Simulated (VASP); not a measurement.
# MgO (Fm-3m) in VASP: vibrations by perturbation theory with PBE

Aim: the vibrations by perturbation theory of MgO with PBE.

Everything below comes from runs of VASP 6.6.1. Logs are shortened: lines on timing, memory, paths and dates and some standing lists are left out, and cuts for length are marked.

### Step 1. The cell of the first run

It takes space group Fm-3m (No. 225, cubic). Conventional cell: a = 4.217 Å, b = 4.217 Å, c = 4.217 Å, α = 90.00°, β = 90.00°, γ = 90.00°. Within 2.8 Å of Mg (site symmetry m-3m) lie 6 O at 2.11 Å. Within 2.8 Å of O (site symmetry m-3m) lie 6 Mg at 2.11 Å.

### Step 2. Vibrations by perturbation theory, PBE

INCAR

```
SYSTEM = MgO
  PREC = Accurate
  ENCUT = 600
  EDIFF = 1E-8
  ISMEAR = 0
  SIGMA = 0.01
  LREAL = .FALSE.
  LASPH = .TRUE.
  NELM = 120
  ALGO = Normal
  ISIF = 2
  LWAVE = .FALSE.
  LCHARG = .TRUE.
  GGA = PE
  IBRION = 8
  NSW = 1
  LEPSILON = .TRUE.
  GGA_COMPAT = .FALSE.
```

KPOINTS

```
Automatic mesh
0
G
  12 12 12
  0 0 0
```

POSCAR

```
MgO
1.0
    0.0000000000      2.1085000000      2.1085000000
    2.1085000000      0.0000000000      2.1085000000
    2.1085000000      2.1085000000      0.0000000000
Mg O
1 1
Direct
    0.0000000000      0.0000000000      0.0000000000
    0.5000000000      0.5000000000      0.5000000000
```

Potentials or basis: VASP PAW PBE potentials, release 64 (Mg, O).

Launch:

```sh
$ cat potpaw_PBE.64/Mg/POTCAR potpaw_PBE.64/O/POTCAR > POTCAR
$ mpirun -np 1 vasp_std > vasp.out
```

OUTCAR:

```text
SYSTEM = MgO
   PREC = Accurate
   ENCUT = 600
   EDIFF = 1E-8
   ISMEAR = 0
   LREAL = .FALSE.
   LASPH = .TRUE.
   NELM = 120
   ISIF = 2
   GGA = PE
   IBRION = 8
   NSW = 1
   LEPSILON = .TRUE.

 ion  position               nearest neighbor table
   1  0.000  0.000  0.000-   2 2.11   2 2.11   2 2.11   2 2.11   2 2.11   2 2.11
   2  0.500  0.500  0.500-   1 2.11   1 2.11   1 2.11   1 2.11   1 2.11   1 2.11

  LATTYP: Found a face centered cubic cell.
 ALAT       =     4.2170000000

  Lattice vectors:

 A1 = (   0.0000000000,   2.1085000000,   2.1085000000)
 A2 = (   2.1085000000,   0.0000000000,   2.1085000000)
 A3 = (   2.1085000000,   2.1085000000,   0.0000000000)

Analysis of symmetry for initial positions (statically):
=====================================================================
 Subroutine PRICEL returns:
 Original cell was already a primitive cell.

 Routine SETGRP: Setting up the symmetry group for a
 face centered cubic supercell.

 Subroutine GETGRP returns: Found 48 space group operations
 (whereof 48 operations were pure point group operations)
 out of a pool of 48 trial point group operations.

The static configuration has the point symmetry O_h .

Analysis of symmetry for dynamics (positions and initial velocities):
=====================================================================
 Subroutine PRICEL returns:
 Original cell was already a primitive cell.

 Routine SETGRP: Setting up the symmetry group for a
 face centered cubic supercell.

 Subroutine GETGRP returns: Found 48 space group operations
 (whereof 48 operations were pure point group operations)
 out of a pool of 48 trial point group operations.

The dynamic configuration has the point symmetry O_h .

 Subroutine INISYM returns: Found 48 space group operations
 (whereof 48 operations are pure point group operations),
 and found     1 'primitive' translations
[... 495 lines left out ...]
    -0.00419 -0.00000  0.00000
    -0.00000  0.00688  0.00000
     0.00000  0.00000  0.00688

 MACROSCOPIC STATIC DIELECTRIC TENSOR (including local field effects in DFT)
 ------------------------------------------------------
           3.135329     0.000000     0.000000
           0.000000     3.135329     0.000000
           0.000000    -0.000000     3.135329
 ------------------------------------------------------

 PIEZOELECTRIC TENSOR (including local field effects)  for field in x, y, z        (e  Angst)
          XX          YY          ZZ          XY          YZ          ZX
  --------------------------------------------------------------------------------
  x     0.00000     0.00000     0.00000     0.00000     0.00000     0.00000
  y     0.00000     0.00000     0.00000     0.00000     0.00000     0.00000
  z     0.00000     0.00000     0.00000     0.00000     0.00000     0.00000

 PIEZOELECTRIC TENSOR (including local field effects)  for field in x, y, z        (C/m^2)
          XX          YY          ZZ          XY          YZ          ZX
  --------------------------------------------------------------------------------
  x     0.00000     0.00000     0.00000     0.00000     0.00000     0.00000
  y     0.00000     0.00000     0.00000     0.00000     0.00000     0.00000
  z     0.00000     0.00000     0.00000     0.00000     0.00000     0.00000

 BORN EFFECTIVE CHARGES (including local field effects) (in |e|, cummulative output)
 ---------------------------------------------------------------------------------
 ion    1
    1     1.97046     0.00000    -0.00000
    2    -0.00000     1.97046    -0.00000
    3     0.00000    -0.00000     1.97046
 ion    2
    1    -1.97046    -0.00000     0.00000
    2     0.00000    -1.97046     0.00000
    3    -0.00000     0.00000    -1.97046

 INTERNAL STRAIN TENSOR FOR ION    2 for displacements in x,y,z  (eV/Angst):
          X           Y           Z          XY          YZ          ZX
  --------------------------------------------------------------------------------
  x     0.00000     0.00000     0.00000     0.00000     0.00000     0.00000
  y     0.00000     0.00000     0.00000     0.00000     0.00000     0.00000
  z     0.00000     0.00000     0.00000     0.00000     0.00000     0.00000

 SECOND DERIVATIVES (NOT SYMMETRIZED)
 ------------------------------------
               1X          1Y          1Z          2X          2Y          2Z
  1X    -5.445310    0.000000    0.000000    5.445310    0.000000    0.000000
  1Y     0.000000   -5.445310    0.000000    0.000000    5.445310    0.000000
  1Z     0.000000    0.000000   -5.445310    0.000000    0.000000    5.445310
  2X     5.468225    0.000000    0.000000   -5.468225    0.000000    0.000000
  2Y     0.000000    5.468225    0.000000    0.000000   -5.468225    0.000000
  2Z     0.000000    0.000000    5.468225    0.000000    0.000000   -5.468225

 Eigenvectors and eigenvalues of the dynamical matrix
 ----------------------------------------------------

   1 f  =   11.759375 THz    73.886334 2PiTHz  392.250540 cm-1    48.632847 meV
             X         Y         Z           dx          dy          dz
      0.000000  0.000000  0.000000     0.000000    0.629260    0.000000
      2.108500  2.108500  2.108500    -0.000000   -0.777195   -0.000000
[... 21 lines left out ...]
   6 f/i=    0.012075 THz     0.075870 2PiTHz    0.402784 cm-1     0.049939 meV
             X         Y         Z           dx          dy          dz
      0.000000  0.000000  0.000000     0.249123   -0.478966    0.559072
      2.108500  2.108500  2.108500     0.201704   -0.387797    0.452656

--------------------------------------------------------------------------------------------------------

 MACROSCOPIC STATIC DIELECTRIC TENSOR IONIC CONTRIBUTION
 ------------------------------------------------------
           6.867722    -0.000000    -0.000000
          -0.000000     6.867722    -0.000000
          -0.000000    -0.000000     6.867722
 ------------------------------------------------------

 ELASTIC MODULI CONTR FROM IONIC RELAXATION (kBar)
 Direction    XX          YY          ZZ          XY          YZ          ZX
 --------------------------------------------------------------------------------
 XX           0.0000      0.0000      0.0000      0.0000      0.0000      0.0000
 YY           0.0000      0.0000      0.0000      0.0000      0.0000      0.0000
 ZZ           0.0000      0.0000      0.0000      0.0000      0.0000      0.0000
 XY           0.0000      0.0000      0.0000      0.0000      0.0000      0.0000
 YZ           0.0000      0.0000      0.0000      0.0000      0.0000      0.0000
 ZX           0.0000      0.0000      0.0000      0.0000      0.0000      0.0000
 --------------------------------------------------------------------------------

 PIEZOELECTRIC TENSOR IONIC CONTR  for field in x, y, z        (C/m^2)
          XX          YY          ZZ          XY          YZ          ZX
  --------------------------------------------------------------------------------
  x     0.00000     0.00000     0.00000     0.00000     0.00000     0.00000
  y     0.00000     0.00000     0.00000     0.00000     0.00000     0.00000
  z     0.00000     0.00000     0.00000     0.00000     0.00000     0.00000
```

OSZICAR:

```text
N       E                     dE             d eps       ncg     rms          rms(c)
DAV:   1     0.188708191556E+02    0.18871E+02   -0.51741E+03  1328   0.100E+03
DAV:   2    -0.129640386433E+02   -0.31835E+02   -0.29610E+02  1360   0.153E+02
DAV:   3    -0.134676975542E+02   -0.50366E+00   -0.50366E+00  1552   0.225E+01
DAV:   4    -0.134682432883E+02   -0.54573E-03   -0.54573E-03  1568   0.750E-01
[... 123 lines left out ...]
RMM:   7    -0.360462689474E+00    0.10002E-04   -0.16699E-08  4376   0.155E-03    0.141E-04
RMM:   8    -0.360462925603E+00   -0.23613E-06   -0.29628E-10  4213   0.156E-04    0.295E-05
RMM:   9    -0.360463144444E+00   -0.21884E-06   -0.17634E-10  4474   0.868E-05    0.480E-06
RMM:  10    -0.360463108307E+00    0.36137E-07   -0.13133E-10  4006   0.125E-05    0.135E-06
RMM:  11    -0.360463108700E+00   -0.39310E-09   -0.15065E-10  3831   0.855E-06    0.158E-07
 Linear response finished
```

Wall time 4 min (1 thread of Intel Xeon 8481C, shared host); peak memory 0.22 GiB.

What came out:

```yaml
Electronic_dielectric_tensor_diagonal: 3.14
Born_charges_mean_of_the_diagonal: Mg +1.97; O -1.97 e
Highest_phonon_frequency_at_Γ_LO-TO_splitting_left_out: 392 cm⁻¹
```

Phonon frequencies in cm⁻¹ (negative: imaginary):
| q point | frequencies |
| --- | --- |
| (0.000, 0.000, 0.000) | 0 0 0 392 392 392 |

Electronic dielectric tensor:
```
3.14 0.00 0.00
0.00 3.14 0.00
0.00 0.00 3.14
```

Born effective charge tensors (e):
atom 1, Mg
```
1.97 0.00 0.00
0.00 1.97 0.00
0.00 0.00 1.97
```
atom 2, O
```
-1.97  0.00  0.00
 0.00 -1.97  0.00
 0.00  0.00 -1.97
```

Caveat: the cell stands under pressure or tension, which shifts response properties.
